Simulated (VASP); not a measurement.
A run of VASP 6.6.1 is set up as follows.

Contents of INCAR:

```
SYSTEM = Te5Mo
PREC = Accurate
ENCUT = 520
EDIFF = 1E-6
ISMEAR = 0
SIGMA = 0.1
LREAL = .False.
LASPH = .True.
NELM = 100
ALGO = Normal
ISIF = 2
LWAVE = .False.
LCHARG = .False.
GGA = PE
NBANDS = 31
```

File KPOINTS:

```
regular mesh
0
Gamma
  2 2 6
  0 0 0
```

File POSCAR:

```
Te5Mo
1.0
    7.5648284377      0.0000000000      0.0000000000
    0.0000000000      7.5648284377      0.0000000000
    0.0000000000      0.0000000000      3.4371205273
Te Mo
5 1
Direct
    0.2944079213      0.0000000000      0.5000000000
    0.7055920787      0.0000000000      0.5000000000
    0.0000000000      0.2944079213      0.5000000000
    0.0000000000      0.7055920787      0.5000000000
    0.5000000000      0.5000000000      0.5000000000
    0.0000000000      0.0000000000      0.0000000000
```

Potentials or basis: VASP PAW PBE potentials, release 64 (Te, Mo_sv).

Run with:

```bash
$ cat potpaw_PBE.64/Te/POTCAR potpaw_PBE.64/Mo_sv/POTCAR > POTCAR
$ mpirun -np 1 vasp_std > vasp.out
```

Question: What does it give for the pressure?

Answer: 0.1 GPa.

Question: Predict the band gap on the k mesh.

Answer: Zero (bands 22 and 23 overlap by 0.99 eV).

Stress tensor (GPa, compression positive):
```
 0.15  0.00  0.00
 0.00  0.15  0.00
 0.00  0.00 -0.09
```

Caveat: the k points lie up to 0.42 Å⁻¹ apart, too coarse for converged energies and pressures of a metal; spin-orbit coupling is left out, which moves the levels of the heavy elements.

The PBE single point behind this (6 atoms in its input) took 62 s of wall time on one MPI rank of virtual AMD Turin. The host was shared, so the time is rough.
